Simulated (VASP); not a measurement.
A run of VASP 6.6.1:

Contents of INCAR:

```
ALGO = Normal
EDIFF = 1E-7
EDIFFG = -0.004
ENCUT = 500
GGA = CA
GGA_COMPAT = F
IBRION = 2
ISIF = 3
ISMEAR = 0
LASPH = T
LCHARG = F
LREAL = F
LWAVE = F
NELM = 120
NELMIN = 4
NSW = 70
PREC = Accurate
PSTRESS = 9.999999999999999e-06
SIGMA = 0.02
```

KPOINTS

```
k-points
0
Gamma
  12 12 12
```

The input POSCAR:

```
NaCl
1.0
    0.0000000000      2.7311225819      2.7311225819
    2.7311225819      0.0000000000      2.7311225819
    2.7311225819      2.7311225819      0.0000000000
Na Cl
1 1
Direct
    0.0000000000      0.0000000000      0.0000000000
    0.5000000000      0.5000000000      0.5000000000
```

Potentials or basis: VASP PAW LDA potentials, release 64 (Na_pv, Cl).

Command:

```console
$ cat potpaw_LDA.64/Na_pv/POTCAR potpaw_LDA.64/Cl/POTCAR > POTCAR
$ mpirun -np 1 vasp_std > vasp.out
```

Hardware: 1 thread of Intel(R) Xeon(R) Processor (Emerald Rapids), with other jobs on the host.

Task: Estimate the wall time of this run.

Result: Wall time 12 s on 1 thread of Intel(R) Xeon(R) Processor (Emerald Rapids) (shared host), peak memory 0.15 GiB. Counts: scf iterations 12, k points 72, ion steps 1.
